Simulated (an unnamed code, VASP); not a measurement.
# SnO2 in VASP and in the unnamed code

File INCAR:

```
SYSTEM = SnO2
  ALGO = Normal
  EDIFF = 1E-6
  ENCUT = 520
  GGA = PE
  ISIF = 2
  ISMEAR = 0
  KPAR = 2
  LASPH = .TRUE.
  LCHARG = .TRUE.
  LREAL = .FALSE.
  LVHAR = .TRUE.
  LWAVE = .FALSE.
  NBANDS = 64
  NELM = 100
  PREC = Accurate
  SIGMA = 0.013000000000000001
```

File KPOINTS:

```
k-points
0
G
  9 9 9
  0 0 0
```

File POSCAR:

```
SnO2
1.0
   -5.3733100000      5.3733100000      1.6162330000
    5.3733100000     -5.3733100000      1.6162330000
    5.3733100000      5.3733100000     -1.6162330000
Sn O
4 8
Direct
    0.3510765000      0.8310675000      0.1821440000
    0.8310675000      0.6489235000      0.4799910000
    0.1689325000      0.3510765000      0.5200090000
    0.6489235000      0.1689325000      0.8178560000
    0.2056015000      0.1549285000      0.3605300000
    0.8450715000      0.2056015000      0.0506730000
    0.7943985000      0.8450715000      0.6394700000
    0.1549285000      0.7943985000      0.9493270000
    0.1610445000      0.5429605000      0.7040050000
    0.5429605000      0.8389555000      0.3819160000
    0.4570395000      0.1610445000      0.6180840000
    0.8389555000      0.4570395000      0.2959950000
```

input.yaml

```yaml
crystal:
  lattice:
    - [-5.37331, 5.37331, 1.616233]
    - [5.37331, -5.37331, 1.616233]
    - [5.37331, 5.37331, -1.616233]
  atoms:
    - { symbol: Sn, position: [0.3510765, 0.8310675, 0.182144] }
    - { symbol: Sn, position: [0.8310675, 0.6489235, 0.479991] }
    - { symbol: Sn, position: [0.1689325, 0.3510765, 0.520009] }
    - { symbol: Sn, position: [0.6489235, 0.1689325, 0.817856] }
    - { symbol: O, position: [0.2056015, 0.1549285, 0.36053] }
    - { symbol: O, position: [0.8450715, 0.2056015, 0.050673] }
    - { symbol: O, position: [0.7943985, 0.8450715, 0.63947] }
    - { symbol: O, position: [0.1549285, 0.7943985, 0.949327] }
    - { symbol: O, position: [0.1610445, 0.5429605, 0.704005] }
    - { symbol: O, position: [0.5429605, 0.8389555, 0.381916] }
    - { symbol: O, position: [0.4570395, 0.1610445, 0.618084] }
    - { symbol: O, position: [0.8389555, 0.4570395, 0.295995] }
hamiltonian:
  xc: pbe
  pseudopotentials: { kind: paw }
kpoints:
  mp_grid: { grid: [9, 9, 9] }
scf:
  occupations: { method: gaussian, width: 0.013 }
output:
  forces: true
  stress: true
  eigenvalues: true
```

Alike in both runs: task single point; functional PBE; k mesh 9 × 9 × 9; occupations gaussian, width 0.013 eV; no spin polarisation.

```csv
,VASP,unnamed code
version,VASP 6.6.1,unnamed code
potentials or method,"VASP PAW PBE potentials, release 64 (Sn_d, O)",unnamed-code PAW
plane-wave cutoff (eV),520,420
valence electrons in the cell,104,104
```

VASP gave:

```
gap on the k mesh at the Fermi level (eV)                     : 1.76
least direct gap on the mesh (eV)                             : 1.86
pressure (GPa)                                                : 0.2
traceless stress, the component that is largest in VASP (GPa) : -0.18
rms of the force components (eV/Å)                            : 0.088
```

Problem. Which values does the unnamed code return?

Solution. gap on the k mesh at the Fermi level (eV): 1.78; least direct gap on the mesh (eV): 1.87; pressure (GPa): -0.3; traceless stress, the component that is largest in VASP (GPa): -0.32; rms of the force components (eV/Å): 0.101.

Atom by atom the forces differ by 0.018 eV/Å (rms over components). The functional is the same, so the differences come from potentials, cutoffs and numerics.

Noted on the unnamed code's run: odd divisions of the mesh miss points on the zone boundary, where band edges often lie, so the gap on the mesh can be too wide.

How long it took:

- unnamed code: 16 s of wall time on 4 threads of an Arm Neoverse V2, started by `dft run input.yaml --threads 4 --pin off --max-ram 11264MiB --backend cpu --events-out ev --progress --plain --runs-dir out`.

Each run was timed once on a shared host, so it is rough. A time includes anything else that the run computed. The unnamed code was a development build. These times show the scale of the cost.
